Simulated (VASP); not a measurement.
A run of VASP 6.6.1 is set up as follows.

The input INCAR:

```
SYSTEM = WSe2
PREC = Accurate
ENCUT = 400
EDIFF = 1E-6
ISMEAR = 0
SIGMA = 0.04
LREAL = .False.
LASPH = .True.
NELM = 120
ALGO = Normal
ISIF = 2
LWAVE = .False.
LCHARG = .False.
LDIPOL = .True.
IDIPOL = 3
DIPOL = 0.5 0.5 0.420
GGA = PS
IVDW = 13
NBANDS = 20
GGA_COMPAT = .False.
NELMDL = -8
```

The input KPOINTS:

```
Automatic mesh
0
Gamma
  12 12 1
  0 0 0
```

File POSCAR:

```
WSe2
1.0
    3.2137710418      0.0000000000      0.0000000000
   -1.6068855209      2.7832073642      0.0000000000
    0.0000000000      0.0000000000     21.5600000000
Se W
2 1
Direct
    0.6666666667      0.3333333333      0.3414981233
    0.6666666667      0.3333333333      0.4984874869
    0.3333333333      0.6666666667      0.4199676018
```

Potentials or basis: VASP PAW PBE potentials, release 64 (Se, W_sv).

The run is started by

```console
$ cat potpaw_PBE.64/Se/POTCAR potpaw_PBE.64/W_sv/POTCAR > POTCAR
$ mpirun -np 1 vasp_std > vasp.out
```

Problem. Estimate the band gap on the k mesh.

Solution. 1.60 eV (least direct gap 1.94 eV).

Problem. Predict the largest force.

Solution. 0.068 eV/Å.

Forces in eV/Å, atoms in the order of the input:
```
Se   0.000  0.000 -0.068
Se   0.000  0.000  0.051
W    0.000  0.000  0.017
```

Caveat: the PAW data sets were made with another functional, which shifts forces and pressure a little; spin-orbit coupling is left out, which moves the levels of the heavy elements.

The PBEsol+D4 single point behind this (3 atoms in its input) needed 44 s (wall time) on one MPI rank of Intel Xeon 8481C. The host was shared with other jobs, which can slow a run.
